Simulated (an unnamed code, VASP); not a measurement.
**GaN in VASP and in the unnamed code**

```
Ga N
1.0
     3.21370    0.00000    0.00000
    -1.60685    2.78315    0.00000
     0.00000    0.00000   21.12000
Ga N
1 1
Direct
  0.33333 0.66667 0.64036
  0.00000 0.00000 0.64232
```

Alike in both runs: task single point; functional LDA; k mesh 12 × 12 × 1; occupations gaussian, width 0.04 eV; no spin polarisation.

|  | VASP | unnamed code |
| --- | --- | --- |
| version | VASP 6.6.1 | unnamed code |
| potentials or method | VASP PAW LDA potentials, release 64 (Ga_d, N), cutoff 520 eV | scalar-relativistic, plane waves, PAW |
| valence electrons in the cell | 18 | 18 |

```csv
,VASP,unnamed code,unnamed code less VASP
gap on the k mesh at the Fermi level (eV),2.13,2.12,-0.008
least direct gap on the mesh (eV),2.48,2.48,-0.006
rms of the force components (eV/Å),0.106,0.107,+0.0017
```

The unnamed code warns that its potentials were made for another functional, while VASP's fit it. LDA's correlation is that of Perdew and Zunger in VASP and of Perdew and Wang (1992) in the unnamed code. Atom by atom the forces differ by 0.002 eV/Å (rms over components). The unnamed code's warnings: xc potential rough in thin density.

How long it took:

- unnamed code: 4 s of wall time on 2 threads of an Intel Xeon Platinum 8259CL (Skylake/Cascade Lake), started by `dft run input.yaml --threads 2 --pin off --max-ram 5120MiB --backend cpu --events-out ev --progress --plain --runs-dir out`.

Each run was timed once on a host shared with other jobs, which can slow it. A run may also have computed things that aren't shown. The unnamed code was a development build. These times show the scale of the cost.
